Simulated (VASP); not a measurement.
Here is a VASP 6.6.1 calculation.

Contents of INCAR:

```
PREC = Accurate
ENCUT = 520
EDIFF = 1E-7
ISMEAR = 0
SIGMA = 0.15
LREAL = False
LASPH = True
NELM = 60
ALGO = Fast
ISIF = 2
LWAVE = False
LCHARG = True
LELF = True
LVHAR = True
NBANDS = 8
```

Contents of KPOINTS:

```
regular mesh
0
Gamma
  22 22 22
```

File POSCAR:

```
Li
1.0
   -2.3515016846      1.7982071706      1.7982071706
    1.7982071706     -2.3515016846      1.7982071706
    1.7982071706      1.7982071706     -2.3515016846
Li
1
Direct
    0.0000000000      0.0000000000      0.0000000000
```

Potentials or basis: VASP PAW LDA potentials, release 64 (Li_sv).

Command:

```bash
$ cat potpaw_LDA.64/Li_sv/POTCAR > POTCAR
$ mpirun -np 1 vasp_std > vasp.out
```

Problem. Estimate the band gap on the k mesh.

Solution. Zero (an odd number of electrons rules out a gap without spin polarisation).

Timing: the LDA single point behind this took 2.3 min (wall time) on one MPI rank of Intel Xeon 6975P-C (Granite Rapids). The host was shared, so the time is rough.
